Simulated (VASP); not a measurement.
Write the native input for VASP 6.6.1 that does the following.

- Task: single point
- Functional: LDA
- Potentials or basis: VASP PAW LDA potentials, release 64 (Si)
- Cutoff: 500 eV
- k mesh: 14 × 14 × 14
- Occupations: fermi-dirac, width 0.03 eV
- Spin: no spin polarisation
- Dipole correction: no
- Further INCAR settings: ALGO = Normal; EDIFF = 1e-06; NBANDS = 8

The structure of Si lies in POSCAR:

```
Si
1.0
    2.5323493578      0.0000000000      0.0000000000
    0.0000000000      2.5323493578      0.0000000000
    0.0000000000      0.0000000000      2.5323493578
Si
1
Direct
    0.0000000000      0.0000000000      0.0000000000
```

This isn't the form of Si at room conditions, which is diamond.

These files were run (other wordings do the same):

INCAR

```
SYSTEM = Si
PREC = Accurate
ENCUT = 500
EDIFF = 1E-6
ISMEAR = -1
SIGMA = 0.03
LREAL = .FALSE.
LASPH = .TRUE.
NELM = 120
ALGO = Normal
ISIF = 2
LWAVE = .FALSE.
LCHARG = .FALSE.
GGA = CA
NBANDS = 8
GGA_COMPAT = .FALSE.
```

KPOINTS

```
Automatic mesh
0
G
  14 14 14
  0 0 0
```

Potentials or basis: VASP PAW LDA potentials, release 64 (Si).

Launch:

```sh
$ cat potpaw_LDA.64/Si/POTCAR > POTCAR
$ mpirun -np 1 vasp_std > vasp.out
```

It gave:

```json
{
  "Pressure": "-3.6 GPa",
  "Band gap on the k mesh": "zero (bands 2 and 3 overlap by 10.32 eV)"
}
```

Caveat: the cell stands under tension.

Run time: 5.7 s on 1 thread of Intel(R) Xeon(R) 6975P-C (Granite Rapids) (shared host), peak memory 0.11 GiB.
